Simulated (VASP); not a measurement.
# Sr3Zn (Pm-3m) in VASP: notebook, part 2 of 2

VASP 6.6.1. Earlier steps stand in the parts before.

## (3) Single point, PBEsol

INCAR reads:

```
PREC = Accurate
ENCUT = 500
EDIFF = 1E-6
ISMEAR = -1
SIGMA = 0.1
LREAL = F
LASPH = T
NELM = 120
ALGO = Normal
ISIF = 2
LWAVE = F
LCHARG = F
GGA = PS
NBANDS = 29
GGA_COMPAT = F
```

KPOINTS reads:

```
Automatic mesh
0
Gamma
  4 4 4
```

POSCAR reads:

```
Sr3Zn
1.0
    5.4799420000      0.0000000000      0.0000000000
    0.0000000000      5.4799420000      0.0000000000
    0.0000000000      0.0000000000      5.4799420000
Sr Zn
3 1
Direct
    0.5000000000      0.0000000000      0.5000000000
    0.5000000000      0.5000000000      0.0000000000
    0.0000000000      0.5000000000      0.5000000000
    0.0000000000      0.0000000000      0.0000000000
```

Potentials or basis: VASP PAW PBE potentials, release 64 (Sr_sv, Zn).

On the command line:

```console
$ cat potpaw_PBE.64/Sr_sv/POTCAR potpaw_PBE.64/Zn/POTCAR > POTCAR
$ mpirun -np 1 vasp_std > vasp.out
```

It took 42 s on 1 thread of Intel Xeon 8481C, shared host; peak memory 0.25 GiB.

It converged, with:

```
Free energy            : -6.7390 eV
Pressure               : -1.0 GPa
Band gap on the k mesh : zero (bands 21 and 22 overlap by 0.50 eV)
```

Levels at points of the mesh, in eV from the Fermi level:
```
           k point  band 18  band 19  band 20  band 21  band 22  band 23  band 24  band 25
(0.00, 0.00, 0.00)    -4.79    -1.76     0.08     0.08     0.71     0.71     0.71     1.03
(0.50, 0.00, 0.00)    -3.91    -2.60    -0.33     0.24     0.24     1.07     1.17     1.49
(0.50, 0.50, 0.00)    -3.48    -1.51    -1.51    -0.84     0.18     1.05     1.26     1.26
(0.50, 0.50, 0.50)    -3.55    -0.68    -0.68    -0.68    -0.08    -0.08    -0.08     0.67
```

Caveat: the PAW data sets were made with another functional, which shifts forces and pressure a little.

## (4) Single point, PBE

INCAR reads:

```
SYSTEM = Sr3Zn
ALGO     = Normal         ! electronic algorithm
EDIFF    = 1E-6           ! SCF threshold, eV
ENCUT    = 500            ! plane-wave cutoff, eV
GGA      = PE             ! functional
GGA_COMPAT= .False.      
ISIF     = 2              ! what is computed and relaxed
ISMEAR   = -1             ! smearing method
LASPH    = .True.         ! aspherical terms in the spheres
LCHARG   = .True.         ! write CHGCAR
LELF     = .True.         ! ELF
LREAL    = .False.        ! projectors in reciprocal space
LVHAR    = .True.       
LWAVE    = .False.        ! write WAVECAR
NBANDS   = 29             ! bands
NELM     = 120            ! most SCF steps
PREC     = Accurate       ! precision mode
SIGMA    = 0.1            ! smearing width, eV
```

KPOINTS reads:

```
k-points
0
Gamma
  4 4 4
  0 0 0
```

POSCAR is that of step 3.

On the command line:

```console
$ cat potpaw_PBE.64/Sr_sv/POTCAR potpaw_PBE.64/Zn/POTCAR > POTCAR
$ mpirun -np 1 vasp_std > vasp.out
```

Wall time 47 s (1 thread of Intel Xeon 8481C, shared host); peak memory 0.25 GiB.

Results (log left out):

* Free energy: -5.8053 eV
* Pressure: 0.0 GPa
* Band gap on the k mesh: zero (bands 21 and 22 overlap by 0.51 eV)

Levels at points of the mesh, in eV from the Fermi level:
```
           k point  band 17  band 18  band 19  band 20  band 21  band 22  band 23  band 24  band 25  band 26
(0.00, 0.00, 0.00)    -6.77    -4.78    -1.76     0.09     0.09     0.73     0.73     0.73     1.04     1.04
(0.50, 0.00, 0.00)    -6.76    -3.90    -2.58    -0.34     0.25     0.25     1.09     1.17     1.52     1.63
(0.50, 0.50, 0.00)    -6.76    -3.48    -1.49    -1.49    -0.84     0.18     1.07     1.27     1.27     1.96
(0.50, 0.50, 0.50)    -6.76    -3.54    -0.65    -0.65    -0.65    -0.08    -0.08    -0.08     0.66     2.48
```

## (5) Single point, revPBE

INCAR reads:

```
SYSTEM = Sr3Zn
PREC     = Accurate       ! precision mode
ENCUT    = 500            ! plane-wave cutoff, eV
EDIFF    = 1E-6           ! SCF threshold, eV
ISMEAR   = -1             ! smearing method
SIGMA    = 0.1            ! smearing width, eV
LREAL    = .False.        ! projectors in reciprocal space
LASPH    = .True.         ! aspherical terms in the spheres
NELM     = 120            ! most SCF steps
ALGO     = Normal         ! electronic algorithm
ISIF     = 2              ! what is computed and relaxed
LWAVE    = .False.        ! write WAVECAR
LCHARG   = .True.         ! write CHGCAR
GGA      = RE             ! functional
LELF     = .True.         ! ELF
LVHAR    = .True.       
NBANDS   = 29             ! bands
GGA_COMPAT= .False.
```

KPOINTS reads:

```
Automatic mesh
0
Gamma
  4 4 4
  0 0 0
```

POSCAR is that of step 4.

On the command line:

```console
$ cat potpaw_PBE.64/Sr_sv/POTCAR potpaw_PBE.64/Zn/POTCAR > POTCAR
$ mpirun -np 1 vasp_std > vasp.out
```

It took 47 s on 1 thread of Intel Xeon 8481C, shared host; peak memory 0.25 GiB.

It converged, with:

```yaml
Free_energy: -5.0259 eV
Pressure: 0.7 GPa
Band_gap_on_the_k_mesh: zero (bands 21 and 22 overlap by 0.54 eV)
```

Levels at points of the mesh, in eV from the Fermi level:
```tsv
k point	band 17	band 18	band 19	band 20	band 21	band 22	band 23	band 24	band 25	band 26
(0.00, 0.00, 0.00)	-6.75	-4.76	-1.74	0.11	0.11	0.76	0.76	0.76	1.04	1.04
(0.50, 0.00, 0.00)	-6.74	-3.88	-2.56	-0.35	0.25	0.25	1.12	1.18	1.58	1.64
(0.50, 0.50, 0.00)	-6.74	-3.46	-1.47	-1.47	-0.83	0.19	1.09	1.30	1.30	1.98
(0.50, 0.50, 0.50)	-6.74	-3.52	-0.61	-0.61	-0.61	-0.10	-0.10	-0.10	0.64	2.52
```

Caveat: the PAW data sets were made with another functional, which shifts forces and pressure a little.

## (6) Overview

| level | cutoff (eV) | gap on the mesh (eV) | pressure (GPa) |
| --- | --- | --- | --- |
| r2SCAN | 550 | none | -0.2 |
| PBEsol | 500 | none | -1.0 |
| PBE | 500 | none | 0.0 |
| revPBE | 500 | none | 0.7 |

Alike in all rows: task single point; potentials or basis VASP PAW PBE potentials, release 64 (Sr_sv, Zn); no spin polarisation; cell as given; k mesh 4 × 4 × 4; smearing fermi-dirac 0.1 eV.

The pressure there spans -1.0 GPa (PBEsol) to 0.7 GPa (revPBE); a positive pressure means that this level wants a larger cell, a negative one a smaller.

Caveats: the PAW data sets were made with another functional, which shifts forces and pressure a little (at least some runs).

Total energies depend on the potentials used, so only differences within one code and one set of settings carry meaning.
